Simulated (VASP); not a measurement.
## Be2CdS3: single point with PBE

Be2CdS3:

```
CELL_PARAMETERS angstrom
4.15990 0.00000 0.00000
-2.07995 3.60258 0.00000
0.00000 0.00000 9.39526
ATOMIC_POSITIONS crystal
Be 0.33333 0.66667 0.50000
Be 0.66667 0.33333 0.50000
Cd 0.00000 0.00000 0.50000
S 0.00000 0.00000 0.21849
S 0.00000 0.00000 0.78151
S 0.00000 0.00000 0.00000
```

The cell was generated, and may not be a known phase.

| Quantity | Value |
| --- | --- |
| Program | VASP 6.6.1 |
| Task | single point |
| Functional | PBE |
| Potentials or basis | VASP PAW PBE potentials, release 64 (Be, Cd, S) |
| Cutoff | 600 eV |
| k mesh | 3 × 3 × 2 |
| Occupations | gaussian, width 0.15 eV |
| Spin | no spin polarisation |
| Dipole correction | no |
| Further INCAR settings | ALGO = Normal; EDIFF = 1e-06; NBANDS = 26 |

```yaml
Pressure: 0.2 GPa
Largest_force: 0.126 eV/Å
Band_gap_on_the_k_mesh: zero (bands 17 and 18 overlap by 0.98 eV)
```

Forces in eV/Å, atoms in the order of the input:
```
Be   0.000  0.000  0.000
Be   0.000  0.000  0.000
Cd   0.000  0.000  0.000
S    0.000  0.000 -0.126
S    0.000  0.000  0.126
S    0.000  0.000  0.000
```

Stress tensor (GPa, compression positive):
```
 0.30  0.00  0.00
 0.00  0.30  0.00
 0.00  0.00 -0.02
```

Levels at points of the mesh, in eV from the Fermi level:
```tsv
k point	band 14	band 15	band 16	band 17	band 18	band 19
(0.00, 0.00, 0.00)	-1.40	0.21	0.24	0.27	0.27	2.39
(0.00, 0.00, 0.50)	-1.54	-1.54	0.53	0.53	1.67	2.39
```

Run time: 21 s on 1 thread of Intel Xeon 8481C, on a shared host, peak memory 0.31 GiB.

Caveat: the k points lie up to 0.58 Å⁻¹ apart, too coarse for converged energies and pressures of a metal.
